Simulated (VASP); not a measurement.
Set up this calculation in VASP 6.6.1, as the native input.

```yaml
Task: single point
Functional: LDA
Potentials_or_basis: VASP PAW LDA potentials, release 64 (B, N)
Cutoff: 600 eV
k_mesh: 6 × 6 × 2
Occupations: gaussian, width 0.01 eV
Spin: no spin polarisation
Dipole_correction: no
Further_INCAR_settings: ALGO = Normal; EDIFF = 1e-06; NBANDS = 16
```

The structure of BN lies in POSCAR:

```
BN
1.0
    2.5439500013      0.0000000000      0.0000000000
   -1.2719750007      2.2031253271      0.0000000000
    0.0000000000      0.0000000000      4.2078153363
B N
2 2
Direct
    0.3333333333      0.6666666667      0.0002034648
    0.6666666667      0.3333333333      0.5002034648
    0.3333333333      0.6666666667      0.3747965352
    0.6666666667      0.3333333333      0.8747965352
```

These files were run (other wordings do the same):

INCAR

```
SYSTEM = BN
  PREC = Accurate
  ENCUT = 600
  EDIFF = 1E-6
  ISMEAR = 0
  SIGMA = 0.01
  LREAL = .FALSE.
  LASPH = .TRUE.
  NELM = 120
  ALGO = Normal
  ISIF = 2
  LWAVE = .FALSE.
  LCHARG = .FALSE.
  NBANDS = 16
  GGA_COMPAT = .FALSE.
```

KPOINTS

```
regular mesh
0
G
  6 6 2
  0 0 0
```

Potentials or basis: VASP PAW LDA potentials, release 64 (B, N).

Launch:

```sh
$ cat potpaw_LDA.64/B/POTCAR potpaw_LDA.64/N/POTCAR > POTCAR
$ mpirun -np 1 vasp_std > vasp.out
```

Results of the run:

The pressure is -8.5 GPa, the largest force is 0.049 eV/Å and the band gap on the k mesh is 4.95 eV (least direct gap 8.20 eV).

Caveat: the k points lie up to 0.75 Å⁻¹ apart; the structure was generated, so it needn't be the stable form of BN.

Wall time 5.7 s on 1 thread of Intel Xeon 8481C (shared host), peak memory 0.12 GiB.
